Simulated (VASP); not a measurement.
# As in VASP: single point with PBE

Aim: the single point of As with PBE.

Everything below comes from runs of VASP 6.6.1. Logs are shortened: lines on timing, memory, paths and dates and some standing lists are left out, and cuts for length are marked.

### 1 The cell of the first run

The cell holds a sheet with vacuum, 2 atoms: a = 3.605 Å, b = 3.605 Å, c = 26.600 Å, α = 90.00°, β = 90.00°, γ = 120.00°.

### 2 Single point, PBE

INCAR

```
ALGO     = Normal         # electronic algorithm
DIPOL    = 0.5 0.5 0.289
EDIFF    = 1E-6           # SCF threshold, eV
ENCUT    = 400            # plane-wave cutoff, eV
GGA      = PE             # functional
GGA_COMPAT= False        
IDIPOL   = 3            
ISIF     = 2              # what is computed and relaxed
ISMEAR   = 0              # smearing method
LASPH    = True           # aspherical terms in the spheres
LCHARG   = True           # write CHGCAR
LDIPOL   = True         
LELF     = True           # ELF
LREAL    = False          # projectors in reciprocal space
LVACPOTAV= True         
LVHAR    = True         
LWAVE    = False          # write WAVECAR
NBANDS   = 12             # bands
NELM     = 120            # most SCF steps
NELMDL   = -8           
PREC     = Accurate       # precision mode
SIGMA    = 0.03           # smearing width, eV
```

KPOINTS

```
k-points
0
Gamma
  12 12 1
```

POSCAR

```
As
1.0
    3.6048451547      0.0000000000      0.0000000000
   -1.8024225773      3.1218874807      0.0000000000
    0.0000000000      0.0000000000     26.6000000028
As
2
Direct
    0.3333333333      0.6666666667      0.2633235159
    0.6666666667      0.3333333333      0.3156238525
```

Potentials or basis: VASP PAW PBE potentials, release 64 (As).

Command:

```bash
> cat potpaw_PBE.64/As/POTCAR > POTCAR
> mpirun -np 1 vasp_std > vasp.out
```

OUTCAR:

```text
EDIFF = 1E-6
   ENCUT = 400
   GGA = PE
   ISIF = 2
   ISMEAR = 0
   LASPH = True
   LREAL = False
   NELM = 120
   NELMDL = -8
   PREC = Accurate

 ion  position               nearest neighbor table
   1  0.333  0.667  0.263-   2 2.50   2 2.50   2 2.50
   2  0.667  0.333  0.316-   1 2.50   1 2.50   1 2.50

  LATTYP: Found a hexagonal cell.
 ALAT       =     3.6048451547
 C/A-ratio  =     7.3789577253

  Lattice vectors:

 A1 = (   3.6048451547,   0.0000000000,   0.0000000000)
 A2 = (  -1.8024225773,   3.1218874807,   0.0000000000)
 A3 = (   0.0000000000,   0.0000000000,  26.6000000028)

Analysis of symmetry for initial positions (statically):
=====================================================================
 Subroutine PRICEL returns:
 Original cell was already a primitive cell.

 Routine SETGRP: Setting up the symmetry group for a
 hexagonal supercell.

 Subroutine GETGRP returns: Found 12 space group operations
 (whereof  6 operations were pure point group operations)
 out of a pool of 24 trial point group operations.

The static configuration has the point symmetry C_3v.
 The point group associated with its full space group is D_3d.

Analysis of symmetry for dynamics (positions and initial velocities):
=====================================================================
 Subroutine PRICEL returns:
 Original cell was already a primitive cell.

 Routine SETGRP: Setting up the symmetry group for a
 hexagonal supercell.

 Subroutine GETGRP returns: Found 12 space group operations
 (whereof  6 operations were pure point group operations)
 out of a pool of 24 trial point group operations.

The dynamic configuration has the point symmetry C_3v.
 The point group associated with its full space group is D_3d.

 Subroutine INISYM returns: Found 12 space group operations
 (whereof  6 operations are pure point group operations),
 and found     1 'primitive' translations

----------------------------------------------------------------------------------------

                                     Primitive cell

  volume of cell :     299.3543

  direct lattice vectors                    reciprocal lattice vectors
     3.604845155  0.000000000  0.000000000     0.277404426  0.160159520  0.000000000
    -1.802422577  3.121887481  0.000000000     0.000000000  0.320319040  0.000000000
     0.000000000  0.000000000 26.600000003     0.000000000  0.000000000  0.037593985

  length of vectors
     3.604845155  3.604845155 26.600000003     0.320319040  0.320319040  0.037593985

  position of ions in fractional coordinates (direct lattice)
     0.333333333  0.666666667  0.263323516
     0.666666667  0.333333333  0.315623853

  ion indices of the primitive-cell ions
   primitive index   ion index
                 1           1
                 2           2

----------------------------------------------------------------------------------------

 KPOINTS: k-points

Automatic generation of k-mesh.
 Grid dimensions read from file:
 generate k-points for:   12   12    1

 Generating k-lattice:

  Cartesian coordinates                     Fractional coordinates (reciprocal lattice)
     0.023117035  0.013346627  0.000000000     0.083333333 -0.000000000  0.000000000
     0.000000000  0.026693253  0.000000000     0.000000000  0.083333333  0.000000000
     0.000000000  0.000000000  0.037593985     0.000000000  0.000000000  1.000000000

  Length of vectors
     0.026693253  0.026693253  0.037593985

  Shift w.r.t. Gamma in fractional coordinates (k-lattice)
     0.000000000  0.000000000  0.000000000

 Subroutine IBZKPT returns following result:
 ===========================================

 Found     19 irreducible k-points:

 Following reciprocal coordinates:
            Coordinates               Weight
  0.000000  0.000000  0.000000      1.000000
  0.083333  0.000000  0.000000      6.000000
  0.166667  0.000000  0.000000      6.000000
  0.250000  0.000000  0.000000      6.000000
  0.333333  0.000000  0.000000      6.000000
  0.416667  0.000000  0.000000      6.000000
[... 11 lines left out ...]
  0.333333  0.250000  0.000000     12.000000
  0.333333  0.333333  0.000000      2.000000
   k-points           NKPTS =     19   k-points in BZ     NKDIM =     19   number of bands    NBANDS=     12
   number of dos      NEDOS =    301   number of ions     NIONS =      2
   total plane-waves  NPLWV = 103680
   dimension x,y,z NGX =    24 NGY =   24 NGZ =  180
   dimension x,y,z NGXF=    48 NGYF=   48 NGZF=  360
   ions per type =               2
   NGX,Y,Z   is equivalent  to a cutoff of  11.07, 11.07, 11.25 a.u.
   NGXF,Y,Z  is equivalent  to a cutoff of  22.14, 22.14, 22.50 a.u.
 SYSTEM =  unknown system
   PREC   = accura    normal or accurate (medium, high low for compatibility)
   ISTART =      0    job   : 0-new  1-cont  2-samecut
   ICHARG =      2    charge: 1-file 2-atom 10-const
   ISPIN  =      1    spin polarized calculation?
   LNONCOLLINEAR =      F non collinear calculations
   LSORBIT =      F    spin-orbit coupling
   LASPH  =      T    aspherical Exc in radial PAW
   ENCUT  =  400.0 eV  29.40 Ry    5.42 a.u.   5.88  5.88 43.38*2*pi/ulx,y,z
   NELM   =    120;   NELMIN=  2; NELMDL= -8     # of ELM steps
   EDIFF  = 0.1E-05   stopping-criterion for ELM
   LREAL  =      F    real-space projection
   EDIFFG = 0.1E-04   stopping-criterion for IOM
   NSW    =      0    number of steps for IOM
   IBRION =     -1    ionic relax: 0-MD 1-quasi-New 2-CG
   NFREE  =      0    steps in history (QN), initial steepest desc. (CG)
   ISIF   =      2    stress and relaxation
   ISYM   =      2    0-nonsym 1-usesym 2-fastsym
   POTIM  = 0.5000    time-step for ionic-motion
   TEBEG  =    0.0;   TEEND  =   0.0 temperature during run
   PSTRESS=    0.0 pullay stress
   NELECT =      10.0000    total number of electrons
   NUPDOWN=      -1.0000    fix difference up-down
   EMIN   =  10.00;   EMAX   =-10.00  energy-range for DOS
   EFERMI =   0.00;   METHOD = LEGACY
   ISMEAR =     0;   SIGMA  =   0.03  broadening in eV -4-tet -1-fermi 0-gaus
   EFERMI_NEDOS =   21; number of points for ismear=-14 and -15
   IALGO  =     38    algorithm
   IMIX   =      4    mixing-type and parameters
     AMIX     =   0.40;   BMIX     =  1.00
     AMIX_MAG =   1.60;   BMIX_MAG =  1.00
  volume/ion in A,a.u.               =     149.68      1010.07
  Fermi-wavevector in a.u.,A,eV,Ry     =   0.527246  0.996350  3.782256  0.277988
  Thomas-Fermi vector in A             =   1.548319
   LORBIT       =      0    0 simple, 1 ext, 2 COOP (PROOUT), +10 PAW based schemes
   GGA     = PE    functional components
   LHFCALC =     F    Hartree Fock is set to
   AEXX    =    0.0000 exact exchange contribution
   IVDW    =     0    specifies the selected vdW correction
   LEPSILON=     F    determine dielectric tensor
   LRPA    =     F    only Hartree local field effects (RPA)
 non-spin polarized calculation
 Gauss-broadening in eV      SIGMA  =   0.03
  energy-cutoff  :      400.00
  volume of cell :      299.35
 maximum number of plane-waves:      5474
 NGX is ok and might be reduce to    24

 number of electron      10.0000000 magnetization

 dipolmoment           0.000000      0.000000     -0.000004 electrons x Angstroem

 number of electron       9.9999997 magnetization

 dipolmoment           0.000000      0.000000      0.000002 electrons x Angstroem

 Free energy of the ion-electron system (eV)
  ---------------------------------------------------
  ext. energy  EPLUGINS =         0.00000000
  ---------------------------------------------------
  free energy    TOTEN  =        -9.33312274 eV

  energy without entropy =       -9.33312274  energy(sigma->0) =       -9.33312274

 E-fermi :  -3.8050     XC(G=0):  -1.9800

 val. band max:       -3.9746268647   @ k =   0.0000   0.0000   0.0000
 cond. band min:      -2.3395180933   @ k =   0.3333   0.0000   0.0000
 fundamental gap:      1.6351087713
 Fermi energy:        -3.8050121698

 k-point     1 :       0.0000    0.0000    0.0000
  band No.  band energies     occupation
      1     -17.4416      2.00000
      2     -11.1113      2.00000
      3      -4.4908      2.00000
      4      -3.9746      2.00000
      5      -3.9746      2.00000
      6      -2.0277      0.00000
      7      -0.4625      0.00000
      8      -0.4625      0.00000
      9       0.8994      0.00000
     10       1.1464      0.00000
     11       1.5559      0.00000
     12       1.8449      0.00000

 k-point     2 :       0.0833    0.0000    0.0000
  band No.  band energies     occupation
      1     -17.3495      2.00000
      2     -11.0995      2.00000
      3      -4.8659      2.00000
      4      -4.4465      2.00000
      5      -4.1805      2.00000
      6      -1.4026      0.00000
      7      -0.5730      0.00000
      8      -0.2510      0.00000
      9       1.0293      0.00000
     10       1.2568      0.00000
     11       1.6631      0.00000
     12       1.9546      0.00000

 k-point     3 :       0.1667    0.0000    0.0000
  band No.  band energies     occupation
      1     -17.0758      2.00000
      2     -11.1125      2.00000
      3      -6.1792      2.00000
      4      -4.6374      2.00000
      5      -4.3522      2.00000
      6      -1.7051      0.00000
      7       0.1132      0.00000
      8       0.1665      0.00000
      9       1.3597      0.00000
     10       1.5920      0.00000
     11       1.9795      0.00000
     12       2.2743      0.00000

 k-point     4 :       0.2500    0.0000    0.0000
  band No.  band energies     occupation
      1     -16.6306      2.00000
      2     -11.3101      2.00000
      3      -7.1722      2.00000
      4      -5.1210      2.00000
      5      -4.3630      2.00000
      6      -2.2281      0.00000
      7       0.3552      0.00000
      8       0.4728      0.00000
      9       1.7263      0.00000
     10       2.1142      0.00000
     11       2.5031      0.00000
     12       2.7755      0.00000

 k-point     5 :       0.3333    0.0000    0.0000
  band No.  band energies     occupation
      1     -16.0402      2.00000
      2     -11.8643      2.00000
      3      -7.5714      2.00000
      4      -5.5138      2.00000
      5      -4.7018      2.00000
      6      -2.3395      0.00000
      7      -0.1100      0.00000
      8       0.5806      0.00000
      9       2.3971      0.00000
     10       2.5820      0.00000
     11       3.1628      0.00000
     12       3.5080      0.00000
[... 153 lines left out ...]
      1     -14.7278      2.00000
      2     -13.2045      2.00000
      3      -7.7167      2.00000
      4      -6.4098      2.00000
      5      -5.5135      2.00000
      6      -1.2720      0.00000
      7      -0.3116      0.00000
      8       0.2370      0.00000
      9       2.8502      0.00000
     10       4.7435      0.00000
     11       4.8496      0.00000
     12       5.0715      0.00000

 k-point    17 :       0.2500    0.2500    0.0000
  band No.  band energies     occupation
      1     -15.1619      2.00000
      2     -12.6603      2.00000
      3      -7.6912      2.00000
      4      -6.8801      2.00000
      5      -5.0065      2.00000
      6      -1.3144      0.00000
      7      -0.4450      0.00000
      8       0.9329      0.00000
      9       3.5008      0.00000
     10       3.5847      0.00000
     11       4.1655      0.00000
     12       4.4918      0.00000

 k-point    18 :       0.3333    0.2500    0.0000
  band No.  band energies     occupation
      1     -14.5271      2.00000
      2     -13.3057      2.00000
      3      -8.0965      2.00000
      4      -6.4042      2.00000
      5      -5.4952      2.00000
      6      -1.6917      0.00000
      7       0.1491      0.00000
      8       0.7178      0.00000
      9       3.7736      0.00000
     10       4.3969      0.00000
     11       4.6090      0.00000
     12       5.0798      0.00000

 k-point    19 :       0.3333    0.3333    0.0000
  band No.  band energies     occupation
      1     -13.9012      2.00000
      2     -13.9012      2.00000
      3      -8.3264      2.00000
      4      -5.9311      2.00000
      5      -5.9311      2.00000
      6      -1.9348      0.00000
      7       0.6249      0.00000
      8       0.6249      0.00000
      9       4.1238      0.00000
     10       4.9427      0.00000
     11       4.9427      0.00000
     12       5.7318      0.00000

------------------------ aborting loop because EDIFF is reached ----------------------------------------

  FORCE on cell =-STRESS in cart. coord.  units (eV):
  Direction    XX          YY          ZZ          XY          YZ          ZX
  --------------------------------------------------------------------------------------
  -------------------------------------------------------------------------------------
  Total        0.0745534      0.0745534      0.1120002      0.0000000      0.0000000     -0.0000000
  in kB        0.3990182      0.3990182      0.5994376      0.0000000      0.0000000     -0.0000000
  external PRESSURE =       0.4658247 kB  Pullay stress =       0.0000000 kB

 VOLUME and BASIS-vectors are now :
 -----------------------------------------------------------------------------
  energy-cutoff  :      400.00
  volume of cell :      299.35
      direct lattice vectors                 reciprocal lattice vectors
     3.604845155  0.000000000  0.000000000     0.277404426  0.160159520  0.000000000
    -1.802422577  3.121887481  0.000000000     0.000000000  0.320319040  0.000000000
     0.000000000  0.000000000 26.600000003     0.000000000  0.000000000  0.037593985

 POSITION                                       TOTAL-FORCE (eV/Angst)
 -----------------------------------------------------------------------------------
     -0.00000      2.08126      7.00441         0.000000      0.000000     -0.085255
      1.80242      1.04063      8.39559        -0.000000      0.000000      0.085255
 -----------------------------------------------------------------------------------
    total drift:                                0.000000     -0.000000      0.000005

  FREE ENERGIE OF THE ION-ELECTRON SYSTEM (eV)
  ---------------------------------------------------
  free  energy   TOTEN  =        -9.3331227389 eV

  energy  without entropy=       -9.3331227389  energy(sigma->0) =       -9.33312274

 vacuum level on the upper side and lower side of the slab         1.415         1.415
```

It took 55 s on 1 thread of Intel Xeon 8481C, shared host; peak memory 0.3 GiB.

What came out:

```yaml
Free_energy: -9.3331 eV
Largest_force: 0.085 eV/Å
Band_gap_on_the_k_mesh: 1.64 eV (least direct gap 1.95 eV)
```

Forces in eV/Å, atoms in the order of the input:
```
As   0.000  0.000 -0.085
As   0.000  0.000  0.085
```
